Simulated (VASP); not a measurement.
Wanted: the native input for a VASP 6.6.1 run.

```
Task                   : single point
Functional             : PBEsol
Potentials or basis    : VASP PAW PBE potentials, release 64 (Ca_sv, Co_sv)
Cutoff                 : 690 eV
k mesh                 : 10 × 10 × 8
Occupations            : gaussian, width 0.05 eV
Spin                   : collinear spin, ferromagnetic start
Starting moments       : [0.0, 1.34, 1.34] μB
Dipole correction      : no
Further INCAR settings : ALGO = Normal; EDIFF = 1e-06; NBANDS = 33
```

The structure of CaCo2 lies in POSCAR:

```
CaCo2
1.0
    3.7626576313      0.0000000000      0.0000000000
   -1.8813288157      3.2585570945      0.0000000000
    0.0000000000      0.0000000000      4.3944463136
Ca Co
1 2
Direct
    0.0000000000      0.0000000000      0.0000000000
    0.3333333333      0.6666666667      0.5000000000
    0.6666666667      0.3333333333      0.5000000000
```

One way to write it, as run:

INCAR

```
  ALGO = Normal
  EDIFF = 1E-6
  ENCUT = 690
  GGA = PS
  GGA_COMPAT = F
  ISIF = 2
  ISMEAR = 0
  ISPIN = 2
  LASPH = T
  LCHARG = F
  LMAXMIX = 4
  LORBIT = 11
  LREAL = F
  LWAVE = F
  MAGMOM = 0 1.34 1.34
  NBANDS = 33
  NELM = 200
  PREC = Accurate
  SIGMA = 0.05
```

KPOINTS

```
k-points
0
Gamma
  10 10 8
```

Potentials or basis: VASP PAW PBE potentials, release 64 (Ca_sv, Co_sv).

Launch:

```bash
$ cat potpaw_PBE.64/Ca_sv/POTCAR potpaw_PBE.64/Co_sv/POTCAR > POTCAR
$ mpirun -np 1 vasp_std > vasp.out
```

Results of the run:

The pressure is -1.5 GPa and the net moment is 2.18 μB per cell. The site moments are Ca -0.07; Co +1.24 μB. The valence electrons inside the program's atomic spheres are Ca 8.17; Co 15.14.

Caveat: the PAW data sets were made with another functional, which shifts forces and pressure a little.

Wall time 3.1 min on 1 thread of Intel(R) Xeon(R) Platinum 8488C (Sapphire Rapids), with other jobs on the host, peak memory 0.42 GiB.
